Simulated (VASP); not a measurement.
Wanted: the native input for a VASP 6.6.1 run.

```
Task                   : single point
Functional             : PBE
Potentials or basis    : VASP PAW PBE potentials, release 64 (Li_sv, Y_sv, Cu)
Cutoff                 : 650 eV
k mesh                 : 1 × 1 × 1, shifted
Occupations            : fermi-dirac, width 0.0508 eV
Spin                   : no spin polarisation
Dipole correction      : no
Further INCAR settings : ALGO = Normal; EDIFF = 1e-06; NBANDS = 70; ISYM = 0
```

The structure of Li2YCu lies in POSCAR:

```
Li2YCu
1.0
    7.1552280000      0.1135090000      0.0333640000
    0.1135090000      6.6857030000      0.0314000000
    0.0333640000      0.0314000000      6.9944600000
Li Y Cu
8 4 4
Direct
    0.7027215715      0.3920293554      0.6344885346
    0.5199602159      0.4647353594      0.2124283157
    0.8863522874      0.5265085361      0.3602337242
    0.1533150678      0.2575981197      0.2587528151
    0.8028232166      0.5533232477     -0.0726929232
    0.9839583081      0.1198134321      0.9354412025
    0.5534711840      0.7380088939      0.5998332263
    0.2937014628      0.3855951334      0.5381114850
    0.1848646471      0.7778902806      0.1735928751
    0.1049099243      0.7966721468      0.6551406799
    0.4436440992      0.1538968946      0.8819577059
    0.7122847338     -0.0026555184      0.3047222681
    0.9931263671      0.1722830403      0.5874515895
    0.7342345737      0.9022939343      0.9257803988
    0.4507395161      0.6558947388      0.9019613282
    0.1476351957      0.4268824101      0.9233460756
```

These files were run (other wordings do the same):

INCAR

```
ALGO = Normal ; EDIFF = 1E-6
ENCUT = 650 ; GGA = PE
GGA_COMPAT = F ; ISIF = 2
ISMEAR = -1 ; ISYM = 0
LASPH = T ; LCHARG = T
LELF = T ; LREAL = F
LVHAR = T ; LWAVE = F
NBANDS = 70 ; NELM = 120
PREC = Accurate ; SIGMA = 0.0508
```

KPOINTS

```
Automatic mesh
0
Gamma
  1 1 1
  0.25 0.25 0.25
```

Potentials or basis: VASP PAW PBE potentials, release 64 (Li_sv, Y_sv, Cu).

Launch:

```sh
$ cat potpaw_PBE.64/Li_sv/POTCAR potpaw_PBE.64/Y_sv/POTCAR potpaw_PBE.64/Cu/POTCAR > POTCAR
$ mpirun -np 1 vasp_std > vasp.out
```

Results of the run:

| Property | Result |
| --- | --- |
| Pressure | -0.2 GPa |
| Largest force | 0.989 eV/Å |

Caveat: the k points lie up to 0.94 Å⁻¹ apart, too coarse for converged energies, forces and pressures; the atoms stand as in a frame of molecular dynamics.

Wall time 2.7 min on 1 thread of Intel(R) Xeon(R) Processor (Emerald Rapids), with other jobs on the host, peak memory 0.49 GiB.
